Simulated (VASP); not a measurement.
Input of a VASP 6.6.1 run:

File INCAR:

```
PREC = Accurate
ENCUT = 520
EDIFF = 1E-6
ISMEAR = 1
SIGMA = 0.1
LREAL = F
LASPH = T
NELM = 60
ALGO = Normal
ISIF = 2
LWAVE = F
LCHARG = T
LELF = T
LVHAR = T
NBANDS = 12
```

File KPOINTS:

```
Automatic mesh
0
Gamma
  18 18 18
```

Contents of POSCAR:

```
Au
1.0
    0.0000000000      2.0241931228      2.0241931228
    2.0241931228      0.0000000000      2.0241931228
    2.0241931228      2.0241931228      0.0000000000
Au
1
Direct
    0.0000000000      0.0000000000      0.0000000000
```

Potentials or basis: VASP PAW LDA potentials, release 64 (Au).

Run with:

```console
$ cat potpaw_LDA.64/Au/POTCAR > POTCAR
$ mpirun -np 1 vasp_std > vasp.out
```

Predict the pressure.

0.5 GPa.

What does it give for the band gap on the k mesh?

Zero (an odd number of electrons rules out a gap without spin polarisation).

Caveat: spin-orbit coupling is left out, which moves the levels of the heavy elements.

Cost: the LDA single point behind this needed 22 s (wall time) on one MPI rank of virtual AMD Turin. The host was shared with other jobs.
